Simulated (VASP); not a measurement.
# Al3GaN4: single point with PBEsol

The system is Al3GaN4.

```
CELL_PARAMETERS angstrom
4.23243 0.00000 0.00000
0.00000 4.23243 0.00000
0.00000 0.00000 4.77842
ATOMIC_POSITIONS crystal
Al 0.50000 0.50000 0.00000
Al 0.50000 0.00000 0.50000
Al 0.00000 0.50000 0.50000
Ga 0.00000 0.00000 0.00000
N 0.74471 0.74471 0.25529
N 0.74471 0.25529 0.74471
N 0.25529 0.74471 0.74471
N 0.25529 0.25529 0.25529
```

| Item | Value |
| --- | --- |
| Program | VASP 6.6.1 |
| Task | single point |
| Functional | PBEsol |
| Potentials or basis | VASP PAW PBE potentials, release 64 (Al, Ga_d, N) |
| Cutoff | 600 eV |
| k mesh | 6 × 6 × 6 |
| Occupations | gaussian, width 0.05 eV |
| Spin | no spin polarisation |
| Dipole correction | no |
| Further INCAR settings | ALGO = Normal; EDIFF = 1e-06; NBANDS = 31 |

| Item | Value |
| --- | --- |
| Pressure | -1.2 GPa |
| Largest force | 0.114 eV/Å |
| Band gap on the k mesh | 2.88 eV (least direct gap 2.94 eV) |

Forces on the atoms (eV/Å):
```
Al   0.000  0.000  0.000
Al   0.000  0.000  0.000
Al   0.000  0.000  0.000
Ga   0.000  0.000  0.000
N   -0.039 -0.039 -0.100
N   -0.039  0.039  0.100
N    0.039 -0.039  0.100
N    0.039  0.039 -0.100
```

Stress tensor (GPa, compression positive):
```
  6.09   0.00   0.00
  0.00   6.09   0.00
  0.00   0.00 -15.83
```

Levels at points of the mesh, in eV from the valence-band top:
```
           k point  band 18  band 19  band 20  band 21  band 22  band 23  band 24  band 25
(0.00, 0.00, 0.00)    -1.59    -0.70    -0.05    -0.05     2.88     2.88     3.06     3.56
(0.50, 0.00, 0.00)    -1.82    -1.61    -1.48    -1.29     5.30     5.41     6.13     6.22
(0.50, 0.50, 0.00)    -0.53    -0.31    -0.23    -0.23     7.08     7.30     7.30     7.83
(0.00, 0.00, 0.50)    -1.01    -1.01    -0.75    -0.75     5.10     5.12     5.12     5.18
(0.50, 0.00, 0.50)    -1.42    -1.26    -1.12    -1.04     6.50     7.07     7.10     7.18
(0.50, 0.50, 0.50)    -0.47    -0.35    -0.18    -0.18     4.72     5.97     5.99     5.99
```

It took 3 min on 1 thread of Intel Xeon 8481C, with other jobs on the host, peak memory 0.28 GiB.

Caveat: the stress differs along the axes, from -16 to 6 GPa; the PAW data sets were made with another functional, which shifts forces and pressure a little. A k mesh can miss the band edges.
